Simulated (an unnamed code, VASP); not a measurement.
## One calculation of WSe3, two programs

```
CELL_PARAMETERS angstrom
3.26303 0.00000 0.00000
0.00000 7.91386 0.00000
0.00000 0.00000 7.66038
ATOMIC_POSITIONS crystal
W 0.50000 0.50000 0.53557
W 0.00000 0.00000 0.46443
Se 0.00000 0.50000 0.79058
Se 0.50000 0.00000 0.20942
Se 0.00000 0.68212 0.33805
Se 0.50000 0.81788 0.66195
Se 0.00000 0.31788 0.33805
Se 0.50000 0.18212 0.66195
```

Change from the starting cell: species swapped into the InAu3 type (Pmmn, No. 59).

Alike in both runs: functional PBE; k mesh 4 × 4 × 4; occupations gaussian, width 0.1 eV; no spin polarisation.

The unnamed code relaxed the structure, and its values are those at the end. VASP's run is a single point on that final structure, the one shown.

|  | VASP | unnamed code |
| --- | --- | --- |
| version | VASP 6.6.1 | unnamed code |
| potentials or method | VASP PAW PBE potentials, release 64 (W_sv, Se) | scalar-relativistic, plane waves, PAW |
| plane-wave cutoff (eV) | 520 | 420 |
| valence electrons in the cell | 64 | 124 |

```tsv
	VASP	unnamed code	unnamed code less VASP
gap on the k mesh at the Fermi level (eV)	none	none	-
pressure (GPa)	0.4	0.2	-0.17
rms of the force components (eV/Å)	0.009	0.008	-0.0010
```

A gap of «none» marks a metal or a gap that the smearing closes. The functional is the same, so the differences come from potentials, cutoffs and numerics. VASP's potentials hold 64 valence electrons a cell and the unnamed code's 124, so a difference there can come from the potentials and not from the codes.

The k mesh is coarse, so the values compare programs but aren't converged. Spin-orbit coupling is off throughout.

Cost of the runs:

- unnamed code: 10 min of wall time on 1 thread of an Arm Neoverse V2, started by `dft run input.yaml --threads 1 --pin off --max-ram 2560MiB --backend cpu --events-out ev --progress --plain --runs-dir out`.

Each run was timed once on a host shared with other jobs, which can slow it. The unnamed code's time covers its whole relaxation, of 26 steps. The unnamed code was a development build. These times show the scale of the cost.
